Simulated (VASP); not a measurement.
# LaNiBRh (P4/nmm) in VASP: single point with PBE

Aim: the single point of LaNiBRh with PBE.

Everything below comes from runs of VASP 6.6.1. Logs are shortened: lines on timing, memory, paths and dates and some standing lists are left out, and cuts for length are marked.

### 1 The cell of the first run

The structure is tetragonal, space group P4/nmm (No. 129). The conventional cell has a = 3.810 Å, b = 3.810 Å, c = 7.804 Å, α = 90.00°, β = 90.00°, γ = 90.00°. B (site symmetry 4mm) has 4 Ni at 1.96 Å and 1 Rh at 2.03 Å within 2.6 Å. Within 3.6 Å of La (site symmetry 4mm) lie 5 Rh at 2.70 to 2.73 Å and 5 B at 3.04 to 3.42 Å and 4 Ni at 3.20 Å. Within 2.8 Å of Rh (site symmetry 4mm) lie 1 B at 2.03 Å and 5 La at 2.70 to 2.73 Å. Ni (site symmetry -4m2) has 4 B at 1.96 Å and 4 Ni at 2.69 Å within 2.7 Å.

### 2 Single point, PBE

POSCAR reads:

```
LaNiBRh
1.0
    3.8102540000      0.0000000000      0.0000000000
    0.0000000000      3.8102540000      0.0000000000
    0.0000000000      0.0000000000      7.8043800000
B La Rh Ni
2 2 2 2
Direct
    0.7500000000      0.7500000000      0.4400000000
    0.2500000000      0.2500000000      0.5600000000
    0.2500000000      0.2500000000      0.1700000000
    0.7500000000      0.7500000000      0.8300000000
    0.7500000000      0.7500000000      0.1800000000
    0.2500000000      0.2500000000      0.8200000000
    0.7500000000      0.2500000000      0.5000000000
    0.2500000000      0.7500000000      0.5000000000
```

INCAR.step1 reads:

```
ALGO = Normal ; EDIFF = 1E-6
ENCUT = 520 ; GGA = PE
ISIF = 2 ; ISMEAR = -1
LASPH = True ; LCHARG = True
LMAXMIX = 6 ; LREAL = False
LWAVE = False ; NBANDS = 49
NELM = 80 ; PREC = Accurate
SIGMA = 0.1
```

KPOINTS.step1 reads:

```
k-points
0
Gamma
  9 9 5
```

INCAR.step2 reads:

```
ALGO = Normal ; EDIFF = 1E-6
ENCUT = 520 ; GGA = PE
ICHARG = 11 ; ISIF = 2
ISMEAR = -5 ; LASPH = True
LCHARG = False ; LMAXMIX = 6
LORBIT = 10 ; LREAL = False
LWAVE = False ; NBANDS = 49
NEDOS = 1001 ; NELM = 80
PREC = Accurate ; SIGMA = 0.1
```

KPOINTS.step2 reads:

```
k-points
0
Gamma
  14 14 8
```

Potentials or basis: VASP PAW PBE potentials, release 64 (B, La, Rh_pv, Ni).

Started as:

```console
$ cat potpaw_PBE.64/B/POTCAR potpaw_PBE.64/La/POTCAR potpaw_PBE.64/Rh_pv/POTCAR potpaw_PBE.64/Ni/POTCAR > POTCAR
$ cp INCAR.step1 INCAR
$ cp KPOINTS.step1 KPOINTS
$ mpirun -np 1 vasp_std > vasp.out
$ cp INCAR.step2 INCAR
$ cp KPOINTS.step2 KPOINTS
$ mpirun -np 1 vasp_std > vasp.out
```

OUTCAR:

```text
EDIFF = 1E-6
   ENCUT = 520
   GGA = PE
   ICHARG = 11
   ISIF = 2
   ISMEAR = -5
   LASPH = True
   LORBIT = 10
   LREAL = False
   NELM = 80
   PREC = Accurate

 ion  position               nearest neighbor table
   1  0.750  0.750  0.440-   7 1.96   8 1.96   7 1.96   8 1.96   5 2.03
   2  0.250  0.250  0.560-   7 1.96   8 1.96   8 1.96   7 1.96   6 2.03
   3  0.250  0.250  0.170-   5 2.70   5 2.70   5 2.70   5 2.70   6 2.73   8 3.20   8 3.20   7 3.20
                             7 3.20
   4  0.750  0.750  0.830-   6 2.70   6 2.70   6 2.70   6 2.70   5 2.73   7 3.20   8 3.20   8 3.20
                             7 3.20
   5  0.750  0.750  0.180-   1 2.03   3 2.70   3 2.70   3 2.70   3 2.70   4 2.73   7 3.14   8 3.14
                             8 3.14   7 3.14
   6  0.250  0.250  0.820-   2 2.03   4 2.70   4 2.70   4 2.70   4 2.70   3 2.73   8 3.14   8 3.14
                             7 3.14   7 3.14
   7  0.750  0.250  0.500-   1 1.96   2 1.96   1 1.96   2 1.96   8 2.69   8 2.69   8 2.69   8 2.69
                             6 3.14   6 3.14   5 3.14   5 3.14   3 3.20   3 3.20   4 3.20   4 3.20
   8  0.250  0.750  0.500-   1 1.96   2 1.96   2 1.96   1 1.96   7 2.69   7 2.69   7 2.69   7 2.69
                             6 3.14   5 3.14   6 3.14   5 3.14   4 3.20   3 3.20   4 3.20   3 3.20

  LATTYP: Found a simple tetragonal cell.
 ALAT       =     3.8102540000
 C/A-ratio  =     2.0482571503

  Lattice vectors:

 A1 = (   3.8102540000,   0.0000000000,   0.0000000000)
 A2 = (   0.0000000000,   3.8102540000,   0.0000000000)
 A3 = (   0.0000000000,   0.0000000000,   7.8043800000)

Analysis of symmetry for initial positions (statically):
=====================================================================
 Subroutine PRICEL returns:
 Original cell was already a primitive cell.

 Routine SETGRP: Setting up the symmetry group for a
 simple tetragonal supercell.

 Subroutine GETGRP returns: Found 16 space group operations
 (whereof  4 operations were pure point group operations)
 out of a pool of 16 trial point group operations.

The static configuration has the point symmetry C_2h.
 The point group associated with its full space group is D_4h.

Analysis of symmetry for dynamics (positions and initial velocities):
=====================================================================
 Subroutine PRICEL returns:
 Original cell was already a primitive cell.

 Routine SETGRP: Setting up the symmetry group for a
 simple tetragonal supercell.

 Subroutine GETGRP returns: Found 16 space group operations
 (whereof  4 operations were pure point group operations)
 out of a pool of 16 trial point group operations.

The dynamic configuration has the point symmetry C_2h.
 The point group associated with its full space group is D_4h.

 Subroutine INISYM returns: Found 16 space group operations
 (whereof  4 operations are pure point group operations),
 and found     1 'primitive' translations

----------------------------------------------------------------------------------------

                                     Primitive cell

  volume of cell :     113.3043

  direct lattice vectors                    reciprocal lattice vectors
     3.810254000  0.000000000  0.000000000     0.262449695  0.000000000  0.000000000
     0.000000000  3.810254000  0.000000000     0.000000000  0.262449695  0.000000000
     0.000000000  0.000000000  7.804380000     0.000000000  0.000000000  0.128133176

  length of vectors
     3.810254000  3.810254000  7.804380000     0.262449695  0.262449695  0.128133176

  position of ions in fractional coordinates (direct lattice)
     0.750000000  0.750000000  0.440000000
     0.250000000  0.250000000  0.560000000
     0.250000000  0.250000000  0.170000000
     0.750000000  0.750000000  0.830000000
     0.750000000  0.750000000  0.180000000
     0.250000000  0.250000000  0.820000000
     0.750000000  0.250000000  0.500000000
     0.250000000  0.750000000  0.500000000

  ion indices of the primitive-cell ions
   primitive index   ion index
                 1           1
                 2           2
                 3           3
                 4           4
                 5           5
                 6           6
                 7           7
                 8           8

----------------------------------------------------------------------------------------

 KPOINTS: k-points

Automatic generation of k-mesh.
 Grid dimensions read from file:
 generate k-points for:   14   14    8

 Generating k-lattice:

  Cartesian coordinates                     Fractional coordinates (reciprocal lattice)
     0.018746407  0.000000000  0.000000000     0.071428571  0.000000000  0.000000000
     0.000000000  0.018746407  0.000000000     0.000000000  0.071428571  0.000000000
     0.000000000  0.000000000  0.016016647     0.000000000  0.000000000  0.125000000

  Length of vectors
     0.018746407  0.018746407  0.016016647

  Shift w.r.t. Gamma in fractional coordinates (k-lattice)
     0.000000000  0.000000000  0.000000000

 TETIRR: Found   2352 inequivalent tetrahedra from     9408

 Subroutine IBZKPT returns following result:
 ===========================================

 Found    180 irreducible k-points:

 Following reciprocal coordinates:
            Coordinates               Weight
  0.000000  0.000000  0.000000      1.000000
  0.071429  0.000000  0.000000      4.000000
  0.142857  0.000000  0.000000      4.000000
  0.214286  0.000000  0.000000      4.000000
  0.285714  0.000000  0.000000      4.000000
  0.357143  0.000000  0.000000      4.000000
[... 16 lines left out ...]
  0.285714  0.214286  0.000000      8.000000
  0.357143  0.214286  0.000000      8.000000
 [... further k-points ...]
   k-points           NKPTS =    180   k-points in BZ     NKDIM =    180   number of bands    NBANDS=     49
   number of dos      NEDOS =   1001   number of ions     NIONS =      8
   total plane-waves  NPLWV =  47040
   dimension x,y,z NGX =    28 NGY =   28 NGZ =   60
   dimension x,y,z NGXF=    56 NGYF=   56 NGZF=  120
   ions per type =               2   2   2   2
   NGX,Y,Z   is equivalent  to a cutoff of  12.22, 12.22, 12.78 a.u.
   NGXF,Y,Z  is equivalent  to a cutoff of  24.43, 24.43, 25.56 a.u.
 SYSTEM =  unknown system
   PREC   = accura    normal or accurate (medium, high low for compatibility)
   ISTART =      0    job   : 0-new  1-cont  2-samecut
   ICHARG =     11    charge: 1-file 2-atom 10-const
   ISPIN  =      1    spin polarized calculation?
   LNONCOLLINEAR =      F non collinear calculations
   LSORBIT =      F    spin-orbit coupling
   LASPH  =      T    aspherical Exc in radial PAW
   ENCUT  =  520.0 eV  38.22 Ry    6.18 a.u.   7.08  7.08 14.51*2*pi/ulx,y,z
   NELM   =     80;   NELMIN=  2; NELMDL=  0     # of ELM steps
   EDIFF  = 0.1E-05   stopping-criterion for ELM
   LREAL  =      F    real-space projection
   EDIFFG = 0.1E-04   stopping-criterion for IOM
   NSW    =      0    number of steps for IOM
   IBRION =     -1    ionic relax: 0-MD 1-quasi-New 2-CG
   NFREE  =      0    steps in history (QN), initial steepest desc. (CG)
   ISIF   =      2    stress and relaxation
   ISYM   =      2    0-nonsym 1-usesym 2-fastsym
   POTIM  = 0.5000    time-step for ionic-motion
   TEBEG  =    0.0;   TEEND  =   0.0 temperature during run
   PSTRESS=    0.0 pullay stress
   NELECT =      78.0000    total number of electrons
   NUPDOWN=      -1.0000    fix difference up-down
   EMIN   =  10.00;   EMAX   =-10.00  energy-range for DOS
   EFERMI =   0.00;   METHOD = LEGACY
   ISMEAR =    -5;   SIGMA  =   0.10  broadening in eV -4-tet -1-fermi 0-gaus
   EFERMI_NEDOS =   21; number of points for ismear=-14 and -15
   IALGO  =     38    algorithm
   IMIX   =      4    mixing-type and parameters
     AMIX     =   0.40;   BMIX     =  1.00
     AMIX_MAG =   1.60;   BMIX_MAG =  1.00
  volume/ion in A,a.u.               =      14.16        95.58
  Fermi-wavevector in a.u.,A,eV,Ry     =   1.445521  2.731638 28.429778  2.089530
  Thomas-Fermi vector in A             =   2.563693
   LORBIT       =     10    0 simple, 1 ext, 2 COOP (PROOUT), +10 PAW based schemes
   GGA     = PE    functional components
   LHFCALC =     F    Hartree Fock is set to
   AEXX    =    0.0000 exact exchange contribution
   IVDW    =     0    specifies the selected vdW correction
   LEPSILON=     F    determine dielectric tensor
   LRPA    =     F    only Hartree local field effects (RPA)
 non-spin polarized calculation
 Fermi weights with tetrahedron method with Bloechl corrections
  energy-cutoff  :      520.00
  volume of cell :      113.30
 maximum number of plane-waves:      3096

 number of electron      78.0000045 magnetization

 Free energy of the ion-electron system (eV)
  ---------------------------------------------------
  ext. energy  EPLUGINS =         0.00000000
  ---------------------------------------------------
  free energy    TOTEN  =       -49.91297236 eV

  energy without entropy =      -49.91297236  energy(sigma->0) =      -49.91297236

 E-fermi :  11.0224     XC(G=0): -12.3112

 val. band max:       11.0500101096   @ k =   0.4286   0.2857   0.1250
 cond. band min:      11.0062957209   @ k =   0.4286   0.1429   0.0000
 fundamental gap:     -0.0437143887
 Fermi energy:        11.0223960164

 k-point     1 :       0.0000    0.0000    0.0000
  band No.  band energies     occupation
      1     -35.4904      2.00000
      2     -35.4825      2.00000
      3     -35.3648      2.00000
      4     -35.3648      2.00000
      5     -35.3618      2.00000
      6     -35.3618      2.00000
[... 41 lines left out ...]
     48      14.1518      0.00000
     49      14.1640      0.00000

 k-point     2 :       0.0714    0.0000    0.0000
  band No.  band energies     occupation
      1     -35.4903      2.00000
      2     -35.4826      2.00000
      3     -35.3654      2.00000
      4     -35.3646      2.00000
      5     -35.3625      2.00000
      6     -35.3617      2.00000
[... 41 lines left out ...]
     48      14.1601      0.00000
     49      14.1623      0.00000

 k-point     3 :       0.1429    0.0000    0.0000
  band No.  band energies     occupation
      1     -35.4899      2.00000
      2     -35.4828      2.00000
      3     -35.3672      2.00000
      4     -35.3646      2.00000
      5     -35.3641      2.00000
      6     -35.3614      2.00000
[... 41 lines left out ...]
     48      14.1940      0.00000
     49      14.2684      0.00000

 k-point     4 :       0.2143    0.0000    0.0000
  band No.  band energies     occupation
      1     -35.4893      2.00000
      2     -35.4831      2.00000
      3     -35.3699      2.00000
      4     -35.3675      2.00000
      5     -35.3634      2.00000
      6     -35.3611      2.00000
[... 977 lines left out ...]
     48      14.2933      0.00000
     49      14.3764      0.00000

 k-point    23 :       0.2857    0.2143    0.0000
  band No.  band energies     occupation
      1     -35.4877      2.00000
      2     -35.4839      2.00000
      3     -35.3711      2.00000
      4     -35.3701      2.00000
      5     -35.3672      2.00000
      6     -35.3654      2.00000
[... 41 lines left out ...]
     48      14.3228      0.00000
     49      14.3923      0.00000

 k-point    24 :       0.3571    0.2143    0.0000
  band No.  band energies     occupation
      1     -35.4870      2.00000
      2     -35.4843      2.00000
      3     -35.3735      2.00000
      4     -35.3727      2.00000
      5     -35.3663      2.00000
      6     -35.3651      2.00000
[... 41 lines left out ...]
     48      14.3424      0.00000
     49      14.4740      0.00000

 [... further k-points ...]

------------------------ aborting loop because EDIFF is reached ----------------------------------------

  FORCE on cell =-STRESS in cart. coord.  units (eV):
  Direction    XX          YY          ZZ          XY          YZ          ZX
  --------------------------------------------------------------------------------------
  -------------------------------------------------------------------------------------
  Total       20.3122439     20.3122439     15.6438664      0.0000000      0.0000000      0.0000000
  in kB      287.2249898    287.2249898    221.2118648      0.0000000      0.0000000      0.0000000
  external PRESSURE =     265.2206148 kB  Pullay stress =       0.0000000 kB

 VOLUME and BASIS-vectors are now :
 -----------------------------------------------------------------------------
  energy-cutoff  :      520.00
  volume of cell :      113.30
      direct lattice vectors                 reciprocal lattice vectors
     3.810254000  0.000000000  0.000000000     0.262449695  0.000000000  0.000000000
     0.000000000  3.810254000  0.000000000     0.000000000  0.262449695  0.000000000
     0.000000000  0.000000000  7.804380000     0.000000000  0.000000000  0.128133176

 POSITION                                       TOTAL-FORCE (eV/Angst)
 -----------------------------------------------------------------------------------
      2.85769      2.85769      3.43393        -0.000000      0.000000     -0.197514
      0.95256      0.95256      4.37045         0.000000     -0.000000      0.197514
      0.95256      0.95256      1.32674         0.000000      0.000000      0.690953
      2.85769      2.85769      6.47764         0.000000     -0.000000     -0.690953
      2.85769      2.85769      1.40479        -0.000000      0.000000      0.341407
      0.95256      0.95256      6.39959         0.000000     -0.000000     -0.341407
      2.85769      0.95256      3.90219        -0.000000     -0.000000      0.000000
      0.95256      2.85769      3.90219         0.000000     -0.000000      0.000000
 -----------------------------------------------------------------------------------
    total drift:                                0.000000     -0.000000      0.000000

  FREE ENERGIE OF THE ION-ELECTRON SYSTEM (eV)
  ---------------------------------------------------
  free  energy   TOTEN  =       -49.9129723573 eV

  energy  without entropy=      -49.9129723573  energy(sigma->0) =      -49.91297236

 total charge

# of ion       s       p       d       f       tot
--------------------------------------------------
    1        0.749   1.125   0.000   0.000   1.874
    2        0.749   1.125   0.000   0.000   1.874
    3        2.073   5.563   1.078   0.295   9.009
    4        2.073   5.563   1.078   0.295   9.009
    5        0.509   6.169   7.581   0.000  14.259
    6        0.509   6.169   7.581   0.000  14.259
    7        0.568   0.657   8.477   0.000   9.702
    8        0.568   0.657   8.477   0.000   9.702
--------------------------------------------------
tot          7.798  27.029  34.271   0.590  69.688
```

Run time: 26 min. Hardware: 1 thread of Oxide Virtual Turin-like, shared host; peak memory 0.92 GiB.

What came out:

* Valence electrons inside the program's atomic spheres: B 1.87; La 9.01; Rh 14.26; Ni 9.70

Levels at points of the mesh, in eV from the Fermi level:
```
           k point  band 36  band 37  band 38  band 39  band 40  band 41  band 42  band 43
(0.00, 0.00, 0.00)    -1.35    -1.10    -1.10    -0.89    -0.51     0.66     2.34     2.78
(0.50, 0.00, 0.00)    -1.71    -1.19    -1.19     0.60     0.60     1.06     1.06     1.13
(0.50, 0.50, 0.00)    -1.70    -1.34    -1.34    -0.54    -0.54     1.59     1.59     1.73
(0.00, 0.00, 0.50)    -1.50    -1.35    -0.95    -0.95     0.40     2.21     2.34     2.67
(0.50, 0.00, 0.50)    -1.71    -0.56    -0.56     0.64     0.64     0.78     0.78     1.14
(0.50, 0.50, 0.50)    -1.54    -1.34    -1.34    -0.34    -0.34     1.77     1.77     2.17
```

Caveat: spin-orbit coupling is left out, which moves the levels of the heavy elements. Spin polarisation is off, so any magnetic state and its effect on volume and gap are missing.
